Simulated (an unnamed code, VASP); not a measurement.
## Ir: VASP beside the unnamed code

```
Ir
1.0
     0.00000    2.00587    1.85683
     2.00587    0.00000    1.85683
     2.00587    2.00587    0.00000
Ir
1
Direct
  0.00000 0.00000 0.00000
```

Alike in both runs: task single point; functional LDA; k mesh 22 × 22 × 22; occupations gaussian, width 0.15 eV; no spin polarisation.

|  | VASP | unnamed code |
| --- | --- | --- |
| version | VASP 6.6.1 | unnamed code |
| potentials or method | VASP PAW LDA potentials, release 64 (Ir), cutoff 520 eV | scalar-relativistic, plane waves, PAW |
| valence electrons in the cell | 9 | 17 |

VASP gave:

| Property | Result |
| --- | --- |
| gap on the k mesh at the Fermi level (eV) | none |
| pressure (GPa) | -22.5 |
| traceless stress, the component that is largest in VASP (GPa) | 15.37 |

Estimate the unnamed code's values.

gap on the k mesh at the Fermi level (eV): none; pressure (GPa): -24.4; traceless stress, the component that is largest in VASP (GPa): 15.47.

LDA's correlation is that of Perdew and Zunger in VASP and of Perdew and Wang (1992) in the unnamed code. A gap of «none» marks a metal or a gap that the smearing closes. VASP's potentials hold 9 valence electrons a cell and the unnamed code's 17, so a difference there can come from the potentials and not from the codes.

Neither program's run includes spin-orbit coupling.

How long it took:

|  | VASP | unnamed code |
| --- | --- | --- |
| wall time | not given | 9.1 s |
| run on | 1 core | 1 thread |
| processor | AMD EPYC 7R13 (Zen 3) | Intel Xeon Platinum 8223CL (Skylake/Cascade Lake) |
| launch command | `mpirun -np 1 vasp_std > vasp.out` | `dft run input.yaml --threads 1 --pin off --max-ram 2048MiB --backend cpu --events-out ev --progress --plain --runs-dir out` |

Each run was timed once on a shared host, so it is rough. A time includes anything else that the run computed. The unnamed code was a development build.
